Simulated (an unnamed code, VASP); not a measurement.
## One calculation of HfSi4, two programs

INCAR

```
SYSTEM = HfSi4
PREC = Accurate ; ENCUT = 600
EDIFF = 1E-7 ; ISMEAR = 0
SIGMA = 0.1 ; LREAL = .False.
LASPH = .True. ; NELM = 100
ALGO = Normal ; ISIF = 3
LWAVE = .False. ; LCHARG = .False.
GGA = PE ; IBRION = 2
NSW = 90 ; EDIFFG = -0.04
```

Contents of KPOINTS:

```
Automatic mesh
0
Gamma
  6 6 4
  0 0 0
```

The input POSCAR:

```
HfSi4
1.0
    3.8742076300      0.0000000000      0.0000000000
   -1.9371038100      3.3551622200      0.0000000000
    0.0000000000      0.0000000000      6.5860229500
Hf Si
1 4
Direct
    0.0000000000      0.0000000000      0.5000000000
    0.5000000000      0.0000000000      0.0000000000
    0.0000000000      0.5000000000      0.0000000000
    0.5000000000      0.5000000000      0.0000000000
    0.0000000000      0.0000000000      0.0000000000
```

Input for the unnamed code:

```yaml
crystal:
  lattice:
    - [3.87420763, 0.0, 0.0]
    - [-1.93710381, 3.35516222, 0.0]
    - [0.0, 0.0, 6.58602295]
  atoms:
    - { symbol: Hf, position: [0.0, 0.0, 0.5] }
    - { symbol: Si, position: [0.5, 0.0, 0.0] }
    - { symbol: Si, position: [0.0, 0.5, 0.0] }
    - { symbol: Si, position: [0.5, 0.5, 0.0] }
    - { symbol: Si, position: [0.0, 0.0, 0.0] }
basis:
  ecutwfc: 420
kpoints:
  mp_grid: { grid: [6, 6, 4] }
hamiltonian:
  xc: pbe
scf:
  occupations: { method: gaussian, width: 0.1 }
  lower_state_search: "off"
output:
  forces: true
  stress: true
  eigenvalues: true
relax:
  adjacent_minimum: "off"
  f_tol: 0.04
  max_steps: 70
  cell: { stress_tol: 0.4 }
```

Alike in both runs: task relaxation of cell and atoms; functional PBE; k mesh 6 × 6 × 4; occupations gaussian, width 0.1 eV; no spin polarisation.

|  | VASP | unnamed code |
| --- | --- | --- |
| version | VASP 6.6.1 | unnamed code |
| potentials or method | VASP PAW PBE potentials, release 64 (Hf_pv, Si), cutoff 600 eV | scalar-relativistic, plane waves, PAW |
| valence electrons in the cell | 26 | 42 |

The unnamed code gave:

* gap on the k mesh at the Fermi level, each at its own relaxed structure (eV): none
* relaxed volume (Å³/atom): 21.12
* relaxed cell length with the largest relative difference (Å): 4.977

Question: Estimate VASP's values.

Answer: gap on the k mesh at the Fermi level, each at its own relaxed structure (eV): none; relaxed volume (Å³/atom): 21.10; relaxed cell length with the largest relative difference (Å): 4.974.

A gap of «none» marks a metal or a gap that the smearing closes. VASP's potentials hold 26 valence electrons a cell and the unnamed code's 42, so a difference there can come from the potentials and not from the codes.

Spin-orbit coupling is off throughout. Noted on VASP's run: the volume moved by over 15 %.

Run times:

|  | unnamed code | VASP |
| --- | --- | --- |
| wall time | 115 s | not given |
| run on | 1 thread | 1 core |
| processor | Intel Xeon at 2.5 GHz (Skylake/Cascade Lake) | Intel Xeon 6975P-C |
| launch command | `dft run input.yaml --threads 1 --pin off --max-ram 2560MiB --backend cpu --events-out ev --progress --plain --runs-dir out` | `mpirun -np 1 vasp_std > vasp.out` |

Each time is that of a single run on a shared host, so it is rough. The unnamed code's time covers its whole relaxation, of 13 steps. The unnamed code was a development build.
